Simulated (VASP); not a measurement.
# InPd (Pmm2) in VASP: further runs

The runs below take InPd through single point, with PBE.

Program: VASP 6.6.1. These are calculated values, not measurements. Logs are shortened: lines on timing, memory, paths and dates and some standing lists are left out, and cuts for length are marked.

## Step 1: The cell of the first run

It takes space group Pmm2 (No. 25, orthorhombic). Conventional cell: a = 3.190 Å, b = 3.537 Å, c = 3.190 Å, α = 90.00°, β = 90.00°, γ = 90.00°. In (site symmetry mm2) has 8 Pd at 2.83 to 2.91 Å and 6 In at 3.19 to 3.54 Å within 3.7 Å. Pd (site symmetry mm2) has 8 In at 2.83 to 2.91 Å and 6 Pd at 3.19 to 3.54 Å within 3.7 Å.

## Step 2: Single point, PBE (atoms displaced along a vibrational mode, the cell strained)

INCAR

```
PREC = Accurate
ENCUT = 520
EDIFF = 1E-6
ISMEAR = 0
SIGMA = 0.15
LREAL = F
LASPH = T
NELM = 80
ALGO = Fast
ISIF = 2
LWAVE = F
LCHARG = F
GGA = PE
NBANDS = 18
```

KPOINTS

```
Automatic mesh
0
Gamma
  14 14 14
```

POSCAR

```
InPd
1.0
    3.1895793701      0.0000000000      0.0000000000
    0.0000000000      3.1895793701      0.0000000000
    0.0000000000      0.0000000000      3.5366320477
In Pd
1 1
Direct
   -0.0107680832      0.0000000000      0.0000000000
    0.5116178329      0.5000000000      0.5000000000
```

Potentials or basis: VASP PAW PBE potentials, release 64 (In_d, Pd).

Launch:

```sh
$ cat potpaw_PBE.64/In_d/POTCAR potpaw_PBE.64/Pd/POTCAR > POTCAR
$ mpirun -np 1 vasp_std > vasp.out
```

OUTCAR:

```text
PREC = Accurate
   ENCUT = 520
   EDIFF = 1E-6
   ISMEAR = 0
   LREAL = F
   LASPH = T
   NELM = 80
   ISIF = 2
   GGA = PE

 ion  position               nearest neighbor table
   1  0.989  0.000  0.000-   2 2.83   2 2.83   2 2.83   2 2.83   2 2.91   2 2.91   2 2.91   2 2.91

   2  0.512  0.500  0.500-   1 2.83   1 2.83   1 2.83   1 2.83   1 2.91   1 2.91   1 2.91   1 2.91

  LATTYP: Found a simple tetragonal cell.
 ALAT       =     3.1895793701
 C/A-ratio  =     1.1088082902

  Lattice vectors:

 A1 = (   3.1895793701,   0.0000000000,   0.0000000000)
 A2 = (   0.0000000000,   3.1895793701,   0.0000000000)
 A3 = (   0.0000000000,   0.0000000000,   3.5366320477)

Analysis of symmetry for initial positions (statically):
=====================================================================
 Subroutine PRICEL returns:
 Original cell was already a primitive cell.

 Routine SETGRP: Setting up the symmetry group for a
 simple tetragonal supercell.

 Subroutine GETGRP returns: Found  4 space group operations
 (whereof  4 operations were pure point group operations)
 out of a pool of 16 trial point group operations.

The static configuration has the point symmetry C_2v.

Analysis of symmetry for dynamics (positions and initial velocities):
=====================================================================
 Subroutine PRICEL returns:
 Original cell was already a primitive cell.

 Routine SETGRP: Setting up the symmetry group for a
 simple tetragonal supercell.

 Subroutine GETGRP returns: Found  4 space group operations
 (whereof  4 operations were pure point group operations)
 out of a pool of 16 trial point group operations.

The dynamic configuration has the point symmetry C_2v.

 Subroutine INISYM returns: Found  4 space group operations
 (whereof  4 operations are pure point group operations),
 and found     1 'primitive' translations

----------------------------------------------------------------------------------------

                                     Primitive cell

  volume of cell :      35.9796

  direct lattice vectors                    reciprocal lattice vectors
     3.189579370  0.000000000  0.000000000     0.313520964  0.000000000  0.000000000
     0.000000000  3.189579370  0.000000000     0.000000000  0.313520964  0.000000000
     0.000000000  0.000000000  3.536632048     0.000000000  0.000000000  0.282754888

  length of vectors
     3.189579370  3.189579370  3.536632048     0.313520964  0.313520964  0.282754888

  position of ions in fractional coordinates (direct lattice)
     0.989231917  0.000000000  0.000000000
     0.511617833  0.500000000  0.500000000

  ion indices of the primitive-cell ions
   primitive index   ion index
                 1           1
                 2           2

----------------------------------------------------------------------------------------

 KPOINTS: Automatic mesh

Automatic generation of k-mesh.
 Grid dimensions read from file:
 generate k-points for:   14   14   14

 Generating k-lattice:

  Cartesian coordinates                     Fractional coordinates (reciprocal lattice)
     0.022394355  0.000000000  0.000000000     0.071428571  0.000000000  0.000000000
     0.000000000  0.022394355  0.000000000     0.000000000  0.071428571  0.000000000
     0.000000000  0.000000000  0.020196778     0.000000000  0.000000000  0.071428571

  Length of vectors
     0.022394355  0.022394355  0.020196778

  Shift w.r.t. Gamma in fractional coordinates (k-lattice)
     0.000000000  0.000000000  0.000000000

 Subroutine IBZKPT returns following result:
 ===========================================

 Found    512 irreducible k-points:

 Following reciprocal coordinates:
            Coordinates               Weight
  0.000000  0.000000  0.000000      1.000000
  0.071429  0.000000  0.000000      2.000000
  0.000000  0.071429  0.000000      2.000000
  0.142857  0.000000  0.000000      2.000000
  0.000000  0.142857  0.000000      2.000000
  0.214286  0.000000  0.000000      2.000000
[... 16 lines left out ...]
  0.357143  0.071429  0.000000      4.000000
 -0.071429  0.357143  0.000000      4.000000
 [... further k-points ...]
   k-points           NKPTS =    512   k-points in BZ     NKDIM =    512   number of bands    NBANDS=     18
   number of dos      NEDOS =    301   number of ions     NIONS =      2
   total plane-waves  NPLWV =  16128
   dimension x,y,z NGX =    24 NGY =   24 NGZ =   28
   dimension x,y,z NGXF=    48 NGYF=   48 NGZF=   56
   ions per type =               1   1
   NGX,Y,Z   is equivalent  to a cutoff of  12.51, 12.51, 13.16 a.u.
   NGXF,Y,Z  is equivalent  to a cutoff of  25.02, 25.02, 26.32 a.u.
 SYSTEM =  unknown system
   PREC   = accura    normal or accurate (medium, high low for compatibility)
   ISTART =      0    job   : 0-new  1-cont  2-samecut
   ICHARG =      2    charge: 1-file 2-atom 10-const
   ISPIN  =      1    spin polarized calculation?
   LNONCOLLINEAR =      F non collinear calculations
   LSORBIT =      F    spin-orbit coupling
   LASPH  =      T    aspherical Exc in radial PAW
   ENCUT  =  520.0 eV  38.22 Ry    6.18 a.u.   5.93  5.93  6.58*2*pi/ulx,y,z
   NELM   =     80;   NELMIN=  2; NELMDL= -5     # of ELM steps
   EDIFF  = 0.1E-05   stopping-criterion for ELM
   LREAL  =      F    real-space projection
   EDIFFG = 0.1E-04   stopping-criterion for IOM
   NSW    =      0    number of steps for IOM
   IBRION =     -1    ionic relax: 0-MD 1-quasi-New 2-CG
   NFREE  =      0    steps in history (QN), initial steepest desc. (CG)
   ISIF   =      2    stress and relaxation
   ISYM   =      2    0-nonsym 1-usesym 2-fastsym
   POTIM  = 0.5000    time-step for ionic-motion
   TEBEG  =    0.0;   TEEND  =   0.0 temperature during run
   PSTRESS=    0.0 pullay stress
   NELECT =      23.0000    total number of electrons
   NUPDOWN=      -1.0000    fix difference up-down
   EMIN   =  10.00;   EMAX   =-10.00  energy-range for DOS
   EFERMI =   0.00;   METHOD = LEGACY
   ISMEAR =     0;   SIGMA  =   0.15  broadening in eV -4-tet -1-fermi 0-gaus
   EFERMI_NEDOS =   21; number of points for ismear=-14 and -15
   IALGO  =     68    algorithm
   IMIX   =      4    mixing-type and parameters
     AMIX     =   0.40;   BMIX     =  1.00
     AMIX_MAG =   1.60;   BMIX_MAG =  1.00
  volume/ion in A,a.u.               =      17.99       121.40
  Fermi-wavevector in a.u.,A,eV,Ry     =   1.410258  2.665001 27.059639  1.988827
  Thomas-Fermi vector in A             =   2.532230
   LORBIT       =      0    0 simple, 1 ext, 2 COOP (PROOUT), +10 PAW based schemes
   GGA     = PE    functional components
   LHFCALC =     F    Hartree Fock is set to
   AEXX    =    0.0000 exact exchange contribution
   IVDW    =     0    specifies the selected vdW correction
   LEPSILON=     F    determine dielectric tensor
   LRPA    =     F    only Hartree local field effects (RPA)
 non-spin polarized calculation
 RMM-DIIS sequential band-by-band and
 Gauss-broadening in eV      SIGMA  =   0.15
  energy-cutoff  :      520.00
  volume of cell :       35.98
 maximum number of plane-waves:       996
   NGX = 11   NGY = 11   NGZ = 13

 number of electron      23.0000002 magnetization

 Free energy of the ion-electron system (eV)
  ---------------------------------------------------
  ext. energy  EPLUGINS =         0.00000000
  ---------------------------------------------------
  free energy    TOTEN  =        -8.72318205 eV

  energy without entropy =       -8.71367637  energy(sigma->0) =       -8.71842921

 E-fermi :  10.1172     XC(G=0): -12.0776

 val. band max:       10.1152676214   @ k =   0.3571   0.0714   0.2143
 cond. band min:      10.1255083907   @ k =  -0.2143   0.3571   0.0000
 fundamental gap:      0.0102407692
 Fermi energy:        10.1171844168

 k-point     1 :       0.0000    0.0000    0.0000
  band No.  band energies     occupation
      1      -4.9119      2.00000
      2      -4.7811      2.00000
      3      -4.4577      2.00000
      4      -4.4566      2.00000
      5      -4.4056      2.00000
      6       0.2234      2.00000
[... 10 lines left out ...]
     17      21.1241      0.00000
     18      25.0553      0.00000

 k-point     2 :       0.0714    0.0000    0.0000
  band No.  band energies     occupation
      1      -4.8969      2.00000
      2      -4.7722      2.00000
      3      -4.4642      2.00000
      4      -4.4559      2.00000
      5      -4.4127      2.00000
      6       0.3075      2.00000
[... 10 lines left out ...]
     17      21.8075      0.00000
     18      25.0715      0.00000

 k-point     3 :       0.0000    0.0714    0.0000
  band No.  band energies     occupation
      1      -4.8969      2.00000
      2      -4.7722      2.00000
      3      -4.4653      2.00000
      4      -4.4548      2.00000
      5      -4.4127      2.00000
      6       0.3076      2.00000
[... 10 lines left out ...]
     17      21.8398      0.00000
     18      25.0681      0.00000

 k-point     4 :       0.1429    0.0000    0.0000
  band No.  band energies     occupation
      1      -4.8616      2.00000
      2      -4.7409      2.00000
      3      -4.4855      2.00000
      4      -4.4509      2.00000
      5      -4.4325      2.00000
      6       0.5597      2.00000
[... 10 lines left out ...]
     17      23.5085      0.00000
     18      24.9582      0.00000

 k-point     5 :       0.0000    0.1429    0.0000
  band No.  band energies     occupation
      1      -4.8615      2.00000
      2      -4.7408      2.00000
      3      -4.4866      2.00000
      4      -4.4499      2.00000
      5      -4.4326      2.00000
      6       0.5600      2.00000
[... 10 lines left out ...]
     17      23.5392      0.00000
     18      24.9426      0.00000

 k-point     6 :       0.2143    0.0000    0.0000
  band No.  band energies     occupation
      1      -4.8271      2.00000
      2      -4.6792      2.00000
      3      -4.5160      2.00000
      4      -4.4609      2.00000
      5      -4.4436      2.00000
      6       0.9788      2.00000
[... 10 lines left out ...]
     17      24.2389      0.00000
     18      24.5286      0.00000

 k-point     7 :       0.0000    0.2143    0.0000
  band No.  band energies     occupation
      1      -4.8272      2.00000
      2      -4.6789      2.00000
      3      -4.5170      2.00000
      4      -4.4611      2.00000
      5      -4.4428      2.00000
      6       0.9794      2.00000
[... 10 lines left out ...]
     17      24.2283      0.00000
     18      24.5278      0.00000

 k-point     8 :       0.2857    0.0000    0.0000
  band No.  band energies     occupation
      1      -4.8024      2.00000
      2      -4.5976      2.00000
      3      -4.5496      2.00000
      4      -4.4922      2.00000
      5      -4.4355      2.00000
      6       1.5608      2.00000
[... 10 lines left out ...]
     17      23.0024      0.00000
     18      23.6442      0.00000
[... 229 lines left out ...]
     17      24.3281      0.00000
     18      24.5310      0.00000

 k-point    20 :      -0.0714    0.2143    0.0000
  band No.  band energies     occupation
      1      -4.8058      2.00000
      2      -4.6769      2.00000
      3      -4.5171      2.00000
      4      -4.4713      2.00000
      5      -4.4512      2.00000
      6       1.0610      2.00000
[... 10 lines left out ...]
     17      24.3192      0.00000
     18      24.5249      0.00000

 k-point    21 :       0.2857    0.0714    0.0000
  band No.  band energies     occupation
      1      -4.7815      2.00000
      2      -4.5951      2.00000
      3      -4.5503      2.00000
      4      -4.5041      2.00000
      5      -4.4448      2.00000
      6       1.6393      2.00000
[... 10 lines left out ...]
     17      23.0552      0.00000
     18      23.6422      0.00000

 k-point    22 :      -0.0714    0.2857    0.0000
  band No.  band energies     occupation
      1      -4.7818      2.00000
      2      -4.5946      2.00000
      3      -4.5512      2.00000
      4      -4.5044      2.00000
      5      -4.4443      2.00000
      6       1.6404      2.00000
[... 10 lines left out ...]
     17      23.0489      0.00000
     18      23.6047      0.00000

 k-point    23 :       0.3571    0.0714    0.0000
  band No.  band energies     occupation
      1      -4.7651      2.00000
      2      -4.5808      2.00000
      3      -4.5341      2.00000
      4      -4.5157      2.00000
      5      -4.4384      2.00000
      6       2.3684      2.00000
[... 10 lines left out ...]
     17      21.6375      0.00000
     18      22.2804      0.00000

 k-point    24 :      -0.0714    0.3571    0.0000
  band No.  band energies     occupation
      1      -4.7655      2.00000
      2      -4.5816      2.00000
      3      -4.5347      2.00000
      4      -4.5147      2.00000
      5      -4.4380      2.00000
      6       2.3706      2.00000
[... 10 lines left out ...]
     17      21.6303      0.00000
     18      22.2735      0.00000

 [... further k-points ...]
[... 5 lines left out ...]
  --------------------------------------------------------------------------------------
  -------------------------------------------------------------------------------------
  Total        0.3066360      0.3390175     -0.2047204      0.0000000      0.0000000      0.0000000
  in kB       13.6545374     15.0964919     -9.1162257      0.0000000      0.0000000      0.0000000
  external PRESSURE =       6.5449345 kB  Pullay stress =       0.0000000 kB

 VOLUME and BASIS-vectors are now :
 -----------------------------------------------------------------------------
  energy-cutoff  :      520.00
  volume of cell :       35.98
      direct lattice vectors                 reciprocal lattice vectors
     3.189579370  0.000000000  0.000000000     0.313520964  0.000000000  0.000000000
     0.000000000  3.189579370  0.000000000     0.000000000  0.313520964  0.000000000
     0.000000000  0.000000000  3.536632048     0.000000000  0.000000000  0.282754888

 POSITION                                       TOTAL-FORCE (eV/Angst)
 -----------------------------------------------------------------------------------
      3.15523      0.00000      0.00000         0.230298      0.000000      0.000000
      1.63185      1.59479      1.76832        -0.230298      0.000000      0.000000
 -----------------------------------------------------------------------------------
    total drift:                               -0.000227     -0.000000     -0.000000

  FREE ENERGIE OF THE ION-ELECTRON SYSTEM (eV)
  ---------------------------------------------------
  free  energy   TOTEN  =        -8.7231820498 eV

  energy  without entropy=       -8.7136763709  energy(sigma->0) =       -8.71842921
```

Run time: 95 s. Hardware: 1 thread of Intel Xeon 6975P-C (Granite Rapids), shared host; peak memory 0.43 GiB.

Results:

| Item | Value |
| --- | --- |
| Free energy | -8.7232 eV |
| Pressure | 0.7 GPa |
| Largest force | 0.230 eV/Å |
| Band gap on the k mesh | zero (an odd number of electrons rules out a gap without spin polarisation) |

Forces in eV/Å, atoms in the order of the input:
```
In   0.230  0.000  0.000
Pd  -0.230  0.000  0.000
```

Levels at points of the mesh, in eV from the Fermi level:
| k point | band 8 | band 9 | band 10 | band 11 | band 12 | band 13 | band 14 | band 15 | band 16 | band 17 |
| --- | --- | --- | --- | --- | --- | --- | --- | --- | --- | --- |
| (0.00, 0.00, 0.00) | -3.72 | -2.30 | -2.30 | -2.06 | 2.40 | 5.10 | 5.13 | 7.83 | 10.97 | 11.01 |
| (0.50, 0.00, 0.00) | -3.65 | -3.57 | -2.96 | -2.35 | -0.78 | 8.17 | 8.62 | 9.02 | 10.32 | 10.52 |
| (0.00, 0.50, 0.00) | -3.65 | -3.57 | -2.96 | -2.35 | -0.79 | 8.24 | 8.63 | 8.96 | 10.22 | 10.51 |
| (0.50, 0.50, 0.00) | -2.85 | -2.84 | -1.93 | -1.91 | -1.46 | 1.63 | 3.04 | 8.06 | 10.22 | 10.23 |
| (0.00, 0.00, 0.50) | -3.81 | -2.98 | -2.97 | -2.11 | -1.78 | 9.34 | 9.48 | 10.24 | 11.05 | 11.11 |
| (0.50, 0.00, 0.50) | -2.67 | -2.58 | -2.49 | -2.11 | -1.82 | 1.07 | 2.14 | 10.03 | 11.63 | 12.02 |
| (0.00, 0.50, 0.50) | -2.70 | -2.59 | -2.45 | -2.11 | -1.83 | 1.07 | 2.14 | 10.04 | 11.65 | 12.04 |
| (0.50, 0.50, 0.50) | -4.70 | -1.86 | -1.44 | -0.13 | 3.57 | 3.72 | 3.76 | 3.83 | 4.04 | 5.08 |

Caveat: the cell differs from its parent crystal (atoms displaced along a vibrational mode, the cell strained); spin-orbit coupling is left out, which moves the levels of the heavy elements.

[end of part 1 of 2]
